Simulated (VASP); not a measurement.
Runs of VASP 6.6.1 on Tl. The structure is that of space group P6_3/mmc (No. 194), or close to it. The cells are those of the table. 

| cell | gap on the mesh (eV) | pressure (GPa) |
| --- | --- | --- |
| a = 3.456, b = 3.456, c = 5.470 Å, angles 90.0, 90.0, 120.0°, 2 atoms | none | -1.4 |
| a = 3.491, b = 3.491, c = 5.525 Å, angles 90.0, 90.0, 120.0°, 2 atoms | none | (a) |
| a = 3.525, b = 3.525, c = 5.525 Å, angles 90.0, 90.0, 120.0°, 2 atoms | none | -2.8 |
| a = 3.387, b = 3.387, c = 5.525 Å, angles 90.0, 90.0, 120.0°, 2 atoms | none | -0.3 |

Alike in all rows: task electric field gradients; level LDA; potentials or basis VASP PAW LDA potentials, release 64 (Tl_d); no spin polarisation; k mesh 11 × 11 × 6; cutoff (eV) 400; smearing fermi-dirac 0.05 eV.

Estimate the missing entries.

(a) -2.3.

Caveats: spin-orbit coupling is left out, which moves the levels of the heavy elements.

A k mesh can miss the band edges, and the runs leave out spin-orbit coupling on Tl.

A gap of «none» marks levels without a gap at the run's occupations.

Cost: 4 timed runs behind this (inputs of 2 atoms) took 18 to 28 s of wall time each, on one MPI rank of Intel Xeon (Emerald Rapids) or Intel Xeon 8481C. Launch command: `mpirun -np 1 vasp_std > vasp.out`. The hosts were shared with other jobs, which can slow a run.
